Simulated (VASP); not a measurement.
# Lu (Pm-3m) in VASP: notebook, part 2 of 2

VASP 6.6.1.

### Step 3. Single point, PBE

This run uses another cell than the first one, of 14.17 Å³/atom.

The input, INCAR:

```
ALGO = Normal
EDIFF = 1E-6
ENCUT = 600
GGA = PE
GGA_COMPAT = False
ISIF = 2
ISMEAR = -1
LASPH = True
LCHARG = True
LELF = True
LREAL = False
LVHAR = True
LWAVE = False
NBANDS = 18
NELM = 120
PREC = Accurate
SIGMA = 0.08
```

The input, KPOINTS:

```
k-points
0
Gamma
  14 14 14
```

The input, POSCAR:

```
Lu
1.0
    2.4201429038      0.0000000000      0.0000000000
    0.0000000000      2.4201429038      0.0000000000
    0.0000000000      0.0000000000      2.4201429038
Lu
1
Direct
    0.0000000000      0.0000000000      0.0000000000
```

Potentials or basis: VASP PAW PBE potentials, release 64 (Lu).

Run with:

```bash
> cat potpaw_PBE.64/Lu/POTCAR > POTCAR
> mpirun -np 1 vasp_std > vasp.out
```

OUTCAR:

```text
EDIFF = 1E-6
   ENCUT = 600
   GGA = PE
   ISIF = 2
   ISMEAR = -1
   LASPH = True
   LREAL = False
   NELM = 120
   PREC = Accurate

 ion  position               nearest neighbor table
   1  0.000  0.000  0.000-

  LATTYP: Found a simple cubic cell.
 ALAT       =     2.4201429038

  Lattice vectors:

 A1 = (   2.4201429038,   0.0000000000,   0.0000000000)
 A2 = (   0.0000000000,   2.4201429038,   0.0000000000)
 A3 = (   0.0000000000,   0.0000000000,   2.4201429038)

Analysis of symmetry for initial positions (statically):
=====================================================================
 Subroutine PRICEL returns:
 Original cell was already a primitive cell.

 Routine SETGRP: Setting up the symmetry group for a
 simple cubic supercell.

 Subroutine GETGRP returns: Found 48 space group operations
 (whereof 48 operations were pure point group operations)
 out of a pool of 48 trial point group operations.

The static configuration has the point symmetry O_h .

Analysis of symmetry for dynamics (positions and initial velocities):
=====================================================================
 Subroutine PRICEL returns:
 Original cell was already a primitive cell.

 Routine SETGRP: Setting up the symmetry group for a
 simple cubic supercell.

 Subroutine GETGRP returns: Found 48 space group operations
 (whereof 48 operations were pure point group operations)
 out of a pool of 48 trial point group operations.

The dynamic configuration has the point symmetry O_h .

 Subroutine INISYM returns: Found 48 space group operations
 (whereof 48 operations are pure point group operations),
 and found     1 'primitive' translations

----------------------------------------------------------------------------------------

                                     Primitive cell

  volume of cell :      14.1750

  direct lattice vectors                    reciprocal lattice vectors
     2.420142904  0.000000000  0.000000000     0.413198741  0.000000000  0.000000000
     0.000000000  2.420142904  0.000000000     0.000000000  0.413198741  0.000000000
     0.000000000  0.000000000  2.420142904     0.000000000  0.000000000  0.413198741

  length of vectors
     2.420142904  2.420142904  2.420142904     0.413198741  0.413198741  0.413198741

  position of ions in fractional coordinates (direct lattice)
     0.000000000  0.000000000  0.000000000

  ion indices of the primitive-cell ions
   primitive index   ion index
                 1           1

----------------------------------------------------------------------------------------

 KPOINTS: k-points

Automatic generation of k-mesh.
 Grid dimensions read from file:
 generate k-points for:   14   14   14

 Generating k-lattice:

  Cartesian coordinates                     Fractional coordinates (reciprocal lattice)
     0.029514196  0.000000000  0.000000000     0.071428571  0.000000000  0.000000000
     0.000000000  0.029514196  0.000000000     0.000000000  0.071428571  0.000000000
     0.000000000  0.000000000  0.029514196     0.000000000  0.000000000  0.071428571

  Length of vectors
     0.029514196  0.029514196  0.029514196

  Shift w.r.t. Gamma in fractional coordinates (k-lattice)
     0.000000000  0.000000000  0.000000000

 Subroutine IBZKPT returns following result:
 ===========================================

 Found    120 irreducible k-points:

 Following reciprocal coordinates:
            Coordinates               Weight
  0.000000  0.000000  0.000000      1.000000
  0.071429  0.000000  0.000000      6.000000
  0.142857  0.000000  0.000000      6.000000
  0.214286  0.000000  0.000000      6.000000
  0.285714  0.000000  0.000000      6.000000
  0.357143  0.000000  0.000000      6.000000
[... 16 lines left out ...]
  0.285714  0.214286  0.000000     24.000000
  0.357143  0.214286  0.000000     24.000000
 [... further k-points ...]
   k-points           NKPTS =    120   k-points in BZ     NKDIM =    120   number of bands    NBANDS=     18
   number of dos      NEDOS =    301   number of ions     NIONS =      1
   total plane-waves  NPLWV =   8000
   dimension x,y,z NGX =    20 NGY =   20 NGZ =   20
   dimension x,y,z NGXF=    40 NGYF=   40 NGZF=   40
   ions per type =               1
   NGX,Y,Z   is equivalent  to a cutoff of  13.74, 13.74, 13.74 a.u.
   NGXF,Y,Z  is equivalent  to a cutoff of  27.48, 27.48, 27.48 a.u.
 SYSTEM =  unknown system
   PREC   = accura    normal or accurate (medium, high low for compatibility)
   ISTART =      0    job   : 0-new  1-cont  2-samecut
   ICHARG =      2    charge: 1-file 2-atom 10-const
   ISPIN  =      1    spin polarized calculation?
   LNONCOLLINEAR =      F non collinear calculations
   LSORBIT =      F    spin-orbit coupling
   LASPH  =      T    aspherical Exc in radial PAW
   ENCUT  =  600.0 eV  44.10 Ry    6.64 a.u.   4.83  4.83  4.83*2*pi/ulx,y,z
   NELM   =    120;   NELMIN=  2; NELMDL= -5     # of ELM steps
   EDIFF  = 0.1E-05   stopping-criterion for ELM
   LREAL  =      F    real-space projection
   EDIFFG = 0.1E-04   stopping-criterion for IOM
   NSW    =      0    number of steps for IOM
   IBRION =     -1    ionic relax: 0-MD 1-quasi-New 2-CG
   NFREE  =      0    steps in history (QN), initial steepest desc. (CG)
   ISIF   =      2    stress and relaxation
   ISYM   =      2    0-nonsym 1-usesym 2-fastsym
   POTIM  = 0.5000    time-step for ionic-motion
   TEBEG  =    0.0;   TEEND  =   0.0 temperature during run
   PSTRESS=    0.0 pullay stress
   NELECT =      25.0000    total number of electrons
   NUPDOWN=      -1.0000    fix difference up-down
   EMIN   =  10.00;   EMAX   =-10.00  energy-range for DOS
   EFERMI =   0.00;   METHOD = LEGACY
   ISMEAR =    -1;   SIGMA  =   0.08  broadening in eV -4-tet -1-fermi 0-gaus
   EFERMI_NEDOS =   21; number of points for ismear=-14 and -15
   IALGO  =     38    algorithm
   IMIX   =      4    mixing-type and parameters
     AMIX     =   0.40;   BMIX     =  1.00
     AMIX_MAG =   1.60;   BMIX_MAG =  1.00
  volume/ion in A,a.u.               =      14.17        95.66
  Fermi-wavevector in a.u.,A,eV,Ry     =   1.977943  3.737771 53.229521  3.912259
  Thomas-Fermi vector in A             =   2.998892
   LORBIT       =      0    0 simple, 1 ext, 2 COOP (PROOUT), +10 PAW based schemes
   GGA     = PE    functional components
   LHFCALC =     F    Hartree Fock is set to
   AEXX    =    0.0000 exact exchange contribution
   IVDW    =     0    specifies the selected vdW correction
   LEPSILON=     F    determine dielectric tensor
   LRPA    =     F    only Hartree local field effects (RPA)
 non-spin polarized calculation
  energy-cutoff  :      600.00
  volume of cell :       14.17
 maximum number of plane-waves:       484
 NGX is ok and might be reduce to    20

 number of electron      25.0000020 magnetization

 Free energy of the ion-electron system (eV)
  ---------------------------------------------------
  ext. energy  EPLUGINS =         0.00000000
  ---------------------------------------------------
  free energy    TOTEN  =        -0.34860184 eV

  energy without entropy =       -0.32730606  energy(sigma->0) =       -0.33795395

 E-fermi :   5.6401     XC(G=0): -14.7441

 val. band max:        5.6380916643   @ k =   0.1429   0.1429   0.0714
 cond. band min:       5.6417535808   @ k =   0.3571   0.1429   0.0000
 fundamental gap:      0.0036619165
 Fermi energy:         5.6401210789

 k-point     1 :       0.0000    0.0000    0.0000
  band No.  band energies     occupation
      1     -51.2202      2.00000
      2     -19.4206      2.00000
      3     -19.4206      2.00000
      4     -19.4206      2.00000
      5      -1.0831      2.00000
      6       0.3479      2.00000
[... 10 lines left out ...]
     17      18.6586      0.00000
     18      25.9342      0.00000

 k-point     2 :       0.0714    0.0000    0.0000
  band No.  band energies     occupation
      1     -51.1911      2.00000
      2     -19.7336      2.00000
      3     -19.3949      2.00000
      4     -19.3949      2.00000
      5      -0.8033      2.00000
      6       0.3270      2.00000
[... 10 lines left out ...]
     17      18.7047      0.00000
     18      24.8195      0.00000
[... 442 lines left out ...]
 k-point    24 :       0.3571    0.2143    0.0000
  band No.  band energies     occupation
      1     -50.4999      2.00000
      2     -23.2116      2.00000
      3     -21.0253      2.00000
      4     -18.7926      2.00000
      5       0.0334      2.00000
      6       0.1357      2.00000
[... 10 lines left out ...]
     17      15.8911      0.00000
     18      22.1697      0.00000

 [... further k-points ...]

------------------------ aborting loop because EDIFF is reached ----------------------------------------

  FORCE on cell =-STRESS in cart. coord.  units (eV):
  Direction    XX          YY          ZZ          XY          YZ          ZX
  --------------------------------------------------------------------------------------
  -------------------------------------------------------------------------------------
  Total       10.5296270     10.5296270     10.5296270      0.0000000     -0.0000000     -0.0000000
  in kB     1190.1468066   1190.1468066   1190.1468066      0.0000000     -0.0000000     -0.0000000
  external PRESSURE =    1190.1468066 kB  Pullay stress =       0.0000000 kB

 VOLUME and BASIS-vectors are now :
 -----------------------------------------------------------------------------
  energy-cutoff  :      600.00
  volume of cell :       14.17
      direct lattice vectors                 reciprocal lattice vectors
     2.420142904  0.000000000  0.000000000     0.413198741  0.000000000  0.000000000
     0.000000000  2.420142904  0.000000000     0.000000000  0.413198741  0.000000000
     0.000000000  0.000000000  2.420142904     0.000000000  0.000000000  0.413198741

 POSITION                                       TOTAL-FORCE (eV/Angst)
 -----------------------------------------------------------------------------------
      0.00000      0.00000      0.00000         0.000000      0.000000      0.000000
 -----------------------------------------------------------------------------------
    total drift:                               -0.000000      0.000000      0.000000

  FREE ENERGIE OF THE ION-ELECTRON SYSTEM (eV)
  ---------------------------------------------------
  free  energy   TOTEN  =        -0.3486018400 eV

  energy  without entropy=       -0.3273060600  energy(sigma->0) =       -0.33795395
```

Wall time 52 s (1 thread of Intel Xeon 8481C, shared host); peak memory 0.16 GiB.

Results:

* Free energy: -0.3486 eV
* Pressure: 119.0 GPa
* Band gap on the k mesh: zero (an odd number of electrons rules out a gap without spin polarisation)

Levels at points of the mesh, in eV from the Fermi level:
```tsv
k point	band 8	band 9	band 10	band 11	band 12	band 13	band 14	band 15	band 16	band 17
(0.00, 0.00, 0.00)	-5.29	-5.06	-5.06	-5.06	-4.93	-2.56	-2.56	13.02	13.02	13.02
(0.50, 0.00, 0.00)	-5.17	-5.02	-4.81	-4.81	-1.95	-0.69	2.84	5.19	5.19	14.03
(0.50, 0.50, 0.00)	-5.17	-5.08	-5.08	-4.86	-4.78	0.99	6.96	6.96	10.33	10.33
(0.50, 0.50, 0.50)	-5.20	-4.93	-4.93	-4.93	-3.17	-3.17	-3.17	7.19	18.89	18.89
```

Caveat: the cell stands under pressure; spin-orbit coupling is left out, which moves the levels of the heavy elements.

### Step 4. Relaxation of cell and atoms, LDA

This run uses another cell than the first one, of 28.10 Å³/atom.

The input, INCAR:

```
  PREC = Accurate
  ENCUT = 600
  EDIFF = 1E-7
  ISMEAR = -1
  SIGMA = 0.08
  LREAL = False
  LASPH = True
  NELM = 120
  ALGO = Normal
  ISIF = 3
  LWAVE = False
  LCHARG = False
  GGA = CA
  IBRION = 2
  NSW = 60
  EDIFFG = -0.005
  GGA_COMPAT = False
  NELMIN = 4
```

The input, KPOINTS:

```
regular mesh
0
Gamma
  14 14 14
```

The input, POSCAR:

```
Lu
1.0
    3.0402573651      0.0000000000      0.0000000000
    0.0000000000      3.0402573651      0.0000000000
    0.0000000000      0.0000000000      3.0402573651
Lu
1
Direct
    0.0000000000      0.0000000000      0.0000000000
```

Potentials or basis: VASP PAW PBE potentials, release 64 (Lu).

Run with:

```bash
> cat potpaw_PBE.64/Lu/POTCAR > POTCAR
> mpirun -np 1 vasp_std > vasp.out
```

OUTCAR:

```text
PREC = Accurate
   ENCUT = 600
   EDIFF = 1E-7
   ISMEAR = -1
   LREAL = False
   LASPH = True
   NELM = 120
   ISIF = 3
   GGA = CA
   IBRION = 2
   NSW = 60
   EDIFFG = -0.005
   NELMIN = 4

 ion  position               nearest neighbor table
   1  0.000  0.000  0.000-

  LATTYP: Found a simple cubic cell.
 ALAT       =     3.0402573651

  Lattice vectors:

 A1 = (   3.0402573651,   0.0000000000,   0.0000000000)
 A2 = (   0.0000000000,   3.0402573651,   0.0000000000)
 A3 = (   0.0000000000,   0.0000000000,   3.0402573651)

Analysis of symmetry for initial positions (statically):
=====================================================================
 Subroutine PRICEL returns:
 Original cell was already a primitive cell.

 Routine SETGRP: Setting up the symmetry group for a
 simple cubic supercell.

 Subroutine GETGRP returns: Found 48 space group operations
 (whereof 48 operations were pure point group operations)
 out of a pool of 48 trial point group operations.

[... 165 lines left out ...]
  Direction    XX          YY          ZZ          XY          YZ          ZX
  --------------------------------------------------------------------------------------
  -------------------------------------------------------------------------------------
  Total        0.0858429      0.0858429      0.0858429      0.0000000      0.0000000      0.0000000
  in kB        4.8942249      4.8942249      4.8942249      0.0000000      0.0000000      0.0000000
  external PRESSURE =       4.8942249 kB  Pullay stress =       0.0000000 kB
[... 57 lines left out ...]
--------------------------------------- Ionic step        3  -------------------------------------------

 number of electron      25.0000009 magnetization

 Free energy of the ion-electron system (eV)
  ---------------------------------------------------
  ext. energy  EPLUGINS =         0.00000000
  ---------------------------------------------------
  free energy    TOTEN  =        -4.35284862 eV

  energy without entropy =       -4.31415744  energy(sigma->0) =       -4.33350303

 E-fermi :   1.9264     XC(G=0): -11.0158

 val. band max:        1.8913696446   @ k =   0.2857   0.0714   0.0000
 cond. band min:       1.9392226581   @ k =   0.5000   0.0000   0.0000
 fundamental gap:      0.0478530135
 Fermi energy:         1.9264232312

 k-point     1 :       0.0000    0.0000    0.0000
  band No.  band energies     occupation
      1     -54.1751      2.00000
      2     -24.6533      2.00000
      3     -24.6533      2.00000
      4     -24.6533      2.00000
      5      -3.9516      2.00000
      6      -3.2862      2.00000
[... 433 lines left out ...]
      3     -24.9191      2.00000
      4     -24.5635      2.00000
      5      -3.3391      2.00000
      6      -3.3049      2.00000
[... 8 lines left out ...]
     15       5.1630      0.00000
     16       6.1192      0.00000

 [... further k-points ...]

------------------------ aborting loop because EDIFF is reached ----------------------------------------

  FORCE on cell =-STRESS in cart. coord.  units (eV):
  Direction    XX          YY          ZZ          XY          YZ          ZX
  --------------------------------------------------------------------------------------
  -------------------------------------------------------------------------------------
  Total        0.0000480      0.0000480      0.0000480     -0.0000000     -0.0000000     -0.0000000
  in kB        0.0026974      0.0026974      0.0026974     -0.0000000     -0.0000000     -0.0000000
  external PRESSURE =       0.0026974 kB  Pullay stress =       0.0000000 kB
[... 16 lines left out ...]
  FREE ENERGIE OF THE ION-ELECTRON SYSTEM (eV)
  ---------------------------------------------------
  free  energy   TOTEN  =        -4.3528486158 eV

  energy  without entropy=       -4.3141574426  energy(sigma->0) =       -4.33350303

 reached required accuracy - stopping structural energy minimisation
```

OSZICAR:

```text
N       E                     dE             d eps       ncg     rms          rms(c)
DAV:   1     0.856917475284E+02    0.85692E+02   -0.11431E+04  4656   0.565E+03
DAV:   2     0.436758350542E+00   -0.85255E+02   -0.83879E+02  4104   0.367E+02
DAV:   3    -0.428509954278E+01   -0.47219E+01   -0.46558E+01  4688   0.742E+01
[... 27 lines left out ...]
DAV:   5    -0.435282541714E+01   -0.29591E-03   -0.53524E-04  7232   0.180E-01    0.227E-02
DAV:   6    -0.435284200057E+01   -0.16583E-04   -0.18271E-05  5664   0.431E-02    0.110E-02
DAV:   7    -0.435284849795E+01   -0.64974E-05   -0.12268E-05  7120   0.305E-02    0.148E-03
DAV:   8    -0.435284861324E+01   -0.11529E-06   -0.41636E-07  4928   0.573E-03    0.248E-04
DAV:   9    -0.435284861576E+01   -0.25175E-08   -0.28781E-08  2496   0.110E-03
   3 F= -.43528486E+01 E0= -.43335030E+01  d E =-.694712E-03
```

Wall time 1.9 min (1 thread of Intel Xeon 8481C, shared host); peak memory 0.2 GiB.

Results:

```yaml
Free_energy: -4.3528 eV
Relaxed_volume: 28.52 Å³/atom
Relaxed_cell: a = 3.055 Å, b = 3.055 Å, c = 3.055 Å, α = 90.00°, β = 90.00°, γ = 90.00°
Space_group_after_relaxing_to_0.1_Å: Pm-3m (No. 221)
Energy_gained_by_relaxing: 0.7 meV/atom
Ionic_steps: 3
Pressure_after_relaxing: 0.0 GPa
Band_gap_on_the_k_mesh: zero (an odd number of electrons rules out a gap without spin polarisation)
```

The path:
```tsv
step	energy change (eV)	largest force (eV/Å)	pressure (GPa)	volume (Å³)
1	0.0000	0.0000	0.49	28.10
2	-0.0007	0.0000	0.10	28.45
3	-0.0007	0.0000	0.00	28.52
```

Final structure:
```
CELL_PARAMETERS angstrom
3.05540 0.00000 0.00000
0.00000 3.05540 0.00000
0.00000 0.00000 3.05540
ATOMIC_POSITIONS crystal
Lu 0.00000 0.00000 0.00000
```

Levels at points of the mesh, in eV from the Fermi level:
| k point | band 8 | band 9 | band 10 | band 11 | band 12 | band 13 | band 14 | band 15 | band 16 |
| --- | --- | --- | --- | --- | --- | --- | --- | --- | --- |
| (0.00, 0.00, 0.00) | -5.21 | -5.17 | -5.17 | -5.17 | -5.13 | -0.63 | -0.63 | 6.83 | 6.83 |
| (0.50, 0.00, 0.00) | -5.19 | -5.15 | -5.11 | -5.11 | -2.70 | 0.01 | 0.25 | 3.51 | 3.51 |
| (0.50, 0.50, 0.00) | -5.18 | -5.18 | -5.12 | -5.10 | -2.16 | -0.10 | 4.12 | 4.12 | 4.24 |
| (0.50, 0.50, 0.50) | -5.22 | -5.13 | -5.13 | -5.13 | -0.65 | -0.65 | -0.65 | 6.53 | 9.06 |

Caveat: the PAW data sets were made with another functional, which shifts forces and pressure a little; spin-orbit coupling is left out, which moves the levels of the heavy elements.

### Step 5. Summary

| task | level | cell | gap on the mesh (eV) | pressure (GPa) |
| --- | --- | --- | --- | --- |
| single point | LDA | a = 2.247 Å, 1 atom | none | 235.6 |
| single point | PBE | a = 2.420 Å, 1 atom | none | 119.0 |
| relaxation of cell and atoms | LDA | relaxed from a = 3.040 Å, 1 atom | none | 0.0 |

Alike in all rows: potentials or basis VASP PAW PBE potentials, release 64 (Lu); no spin polarisation; k mesh 14 × 14 × 14; cutoff (eV) 600; smearing fermi-dirac 0.08 eV.

Caveats: spin-orbit coupling is left out, which moves the levels of the heavy elements; the cell stands under pressure (at least some runs); the PAW data sets were made with another functional, which shifts forces and pressure a little (at least some runs).

Total energies depend on the potentials used, so only differences within one code and one set of settings carry meaning.

The gap in the log of VASP goes by the Fermi energy; the results here count the filled bands.